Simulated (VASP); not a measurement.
Runs of VASP 6.6.1 on GaN. The structure is that of space group Pmn2_1 (No. 31), or close to it. The cells are those of the table. 

| cell | gap on the mesh (eV) | pressure (GPa) | largest force (eV/Å) |
| --- | --- | --- | --- |
| a = 4.507, b = 3.187, c = 15.561 Å, 12 atoms | (b) | -3.0 | (a) |
| a = 4.507, b = 3.187, c = 10.061 Å, 12 atoms | 1.68 | (d) | 1.55 |
| a = 4.507, b = 3.187, c = 14.061 Å, 12 atoms | 1.01 | -3.3 | 2.98 |
| a = 4.507, b = 3.187, c = 12.561 Å, 12 atoms | 0.90 | -3.8 | (c) |

Alike in all rows: task single point; level r2SCAN; potentials or basis VASP PAW PBE potentials, release 64 (Ga_d, N); no spin polarisation; k mesh 6 × 8 × 3; cutoff (eV) 520; smearing gaussian 0.05 eV.

Q: Fill in the values left out.

A: (a) 2.99; (b) 1.05; (c) 2.92; (d) -5.1.

Caveats: the PAW data sets were made with another functional, which shifts forces and pressure a little.

A k mesh can miss the band edges, and the runs leave out spin-orbit coupling on Ga.

Cost: 4 timed runs behind this (r2SCAN single point; inputs of 12 atoms) needed 10 to 40 min of wall time each, on one MPI rank of various AMD EPYC and Intel Xeon processors. Launch command: `mpirun -np 1 vasp_std > vasp.out`. The hosts were shared with other jobs.
